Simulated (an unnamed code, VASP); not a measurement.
## Two plane-wave programs on Ca3SbP

```
Ca Sb P
1.0
     5.29521    0.00000    0.00000
     0.00000    5.29521    0.00000
     0.00000    0.00000    5.29521
Ca Sb P
3 1 1
Direct
  0.99139 0.50000 0.50000
  0.46572 0.00000 0.50000
  0.46572 0.50000 0.00000
  0.02633 0.00000 0.00000
  0.49634 0.50000 0.50000
```

Change from the starting cell: mode 1 frozen in at -0.180 Å, equal normal strain along x, y and z +0.0083.

Alike in both runs: task single point; functional LDA; k mesh 6 × 6 × 6; occupations gaussian, width 0.05 eV; no spin polarisation.

```csv
,VASP,unnamed code
version,VASP 6.6.1,unnamed code
potentials or method,"VASP PAW LDA potentials, release 64 (Ca_sv, Sb, P)","scalar-relativistic, plane waves, PAW"
plane-wave cutoff (eV),520,420
valence electrons in the cell,40,50
```

|  | VASP | unnamed code | unnamed code less VASP |
| --- | --- | --- | --- |
| gap on the k mesh at the Fermi level (eV) | 0.69 | 0.70 | +0.009 |
| least direct gap on the mesh (eV) | 0.69 | 0.70 | +0.009 |
| pressure (GPa) | -0.6 | -0.8 | -0.15 |
| traceless stress, the component that is largest in VASP (GPa) | 0.49 | 0.49 | -0.001 |
| rms of the force components (eV/Å) | 0.014 | 0.015 | +0.0018 |

LDA's correlation is that of Perdew and Zunger in VASP and of Perdew and Wang (1992) in the unnamed code. Atom by atom the forces differ by 0.003 eV/Å (rms over components). VASP's potentials hold 40 valence electrons a cell and the unnamed code's 50, so a difference there can come from the potentials and not from the codes.

Neither program's run includes spin-orbit coupling.

Run times:

|  | VASP | unnamed code |
| --- | --- | --- |
| wall time | not given | 19 s |
| run on | 1 core | 1 thread |
| processor | virtual AMD Turin | Arm Neoverse V1 |
| launch command | `mpirun -np 1 vasp_std > vasp.out` | `dft run input.yaml --threads 1 --pin off --max-ram 2048MiB --backend cpu --events-out ev --progress --plain --runs-dir out` |

Each run was timed once on a shared host, so it is rough. A run may also have computed things that aren't shown. The unnamed code was a development build.
